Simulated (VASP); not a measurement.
Here is a VASP 6.6.1 calculation.

The input INCAR:

```
  PREC = Accurate
  ENCUT = 520
  EDIFF = 1E-6
  ISMEAR = -1
  SIGMA = 0.1
  LREAL = F
  LASPH = T
  NELM = 120
  ALGO = Normal
  ISIF = 2
  LWAVE = F
  LCHARG = F
  GGA = PE
  NBANDS = 112
  GGA_COMPAT = F
  NELMDL = -8
```

KPOINTS

```
regular mesh
0
Gamma
  3 4 1
```

Contents of POSCAR:

```
Ta16SiF2
1.0
    6.6200000000      0.0000000000      0.0000000000
    3.3100000000      4.6810470000      0.0000000000
    0.0000000000      0.0000000000     19.0215700000
Ta Si F
16 1 2
Direct
   -0.2500000000      0.5000000000      0.0525719000
    0.2500000000      0.5000000000      0.0525719000
   -0.2500000000      1.0000000000      0.0525719000
    0.2500000000      1.0000000000      0.0525719000
   -0.0012805054     -0.0005064227      0.1706589877
    0.5002224912      0.0007883649      0.1709429398
   -0.0006836523      0.4996044332      0.1711391435
    0.5000653597      0.5002001362      0.1711505087
   -0.2506447000      0.4978970569      0.2940972910
    0.2521970972      0.4987198194      0.2942979072
   -0.2468606061      0.9978869895      0.2959312951
    0.2482012454      0.9998581846      0.2916041575
    0.0243543401     -0.0078677840      0.4205043061
    0.4705659265      0.0129105616      0.4142419404
   -0.0153612996      0.5201007554      0.4127739588
    0.5014402577      0.4930361878      0.4150266009
   -0.2496863227      0.9129978764      0.5177508093
   -0.2586019317      0.8317877930      0.5981849349
   -0.1048517555      1.0827173841      0.5345214089
```

Potentials or basis: VASP PAW PBE potentials, release 64 (Ta_pv, Si, F).

Run with:

```console
$ cat potpaw_PBE.64/Ta_pv/POTCAR potpaw_PBE.64/Si/POTCAR potpaw_PBE.64/F/POTCAR > POTCAR
$ mpirun -np 1 vasp_std > vasp.out
```

**Question.** Estimate the band gap on the k mesh.

**Answer.** Zero (bands 97 and 98 overlap by 0.61 eV).

**Question.** Estimate the largest force.

**Answer.** 0.197 eV/Å.

Forces on the atoms (eV/Å):
```
Ta  -0.019  0.004  0.031
Ta   0.012  0.004 -0.016
Ta   0.002 -0.019 -0.005
Ta   0.006  0.015 -0.026
Ta   0.001 -0.002 -0.001
Ta   0.000 -0.006 -0.004
Ta  -0.003 -0.001  0.000
Ta  -0.003 -0.009 -0.005
Ta  -0.008  0.009  0.003
Ta   0.009  0.007  0.002
Ta   0.004  0.000  0.001
Ta   0.002  0.004  0.005
Ta   0.023 -0.020 -0.044
Ta  -0.003 -0.006 -0.007
Ta   0.003  0.008  0.008
Ta  -0.017  0.003  0.004
Si  -0.061  0.000 -0.187
F   -0.031 -0.042  0.186
F    0.085  0.053  0.057
```

Caveat: there is no dipole correction, which matters where the two faces differ; spin-orbit coupling is left out, which moves the levels of the heavy elements.

Cost: the PBE single point behind this (19 atoms in its input) took 52 min (wall time) on one MPI rank of Intel Xeon 8259CL. The host was shared with other jobs.
